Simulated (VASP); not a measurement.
**Re: single point with PBE**

Re:

```xyz
2
Lattice="2.7653 0.0000 0.0000 -1.3827 2.3949 0.0000 0.0000 0.0000 4.4736" Properties=species:S:1:pos:R:3 pbc="T T T"
Re    0.0000    1.5966    1.1184
Re    1.3827    0.7983    3.3552
```

```
Program                : VASP 6.6.1
Task                   : single point
Functional             : PBE
Potentials or basis    : VASP PAW PBE potentials, release 64 (Re)
Cutoff                 : 600 eV
k mesh                 : 7 × 7 × 4
Occupations            : gaussian, width 0.1 eV
Spin                   : no spin polarisation
Dipole correction      : no
Further INCAR settings : ALGO = Normal; EDIFF = 1e-06; NBANDS = 14
```

```json
{
 "Pressure": "2.9 GPa",
 "Band gap on the k mesh": "zero (bands 7 and 8 overlap by 2.63 eV)"
}
```

Stress tensor (GPa, compression positive):
```
1.85 0.00 0.00
0.00 1.85 0.00
0.00 0.00 5.01
```

Levels at points of the mesh, in eV from the Fermi level:
```tsv
k point	band 5	band 6	band 7	band 8	band 9	band 10
(0.00, 0.00, 0.00)	-1.55	-0.73	-0.73	0.20	0.20	0.57
(0.00, 0.00, 0.50)	-1.68	-1.68	-1.68	-1.68	2.52	2.52
```

It took 16 s on 1 thread of Intel(R) Xeon(R) Platinum 8259CL CPU @ 2.50GHz (Skylake/Cascade Lake), with other jobs on the host, peak memory 0.15 GiB.

Caveat: the k points lie up to 0.37 Å⁻¹ apart, too coarse for converged energies and pressures of a metal; spin-orbit coupling is left out, which moves the levels of the heavy elements.
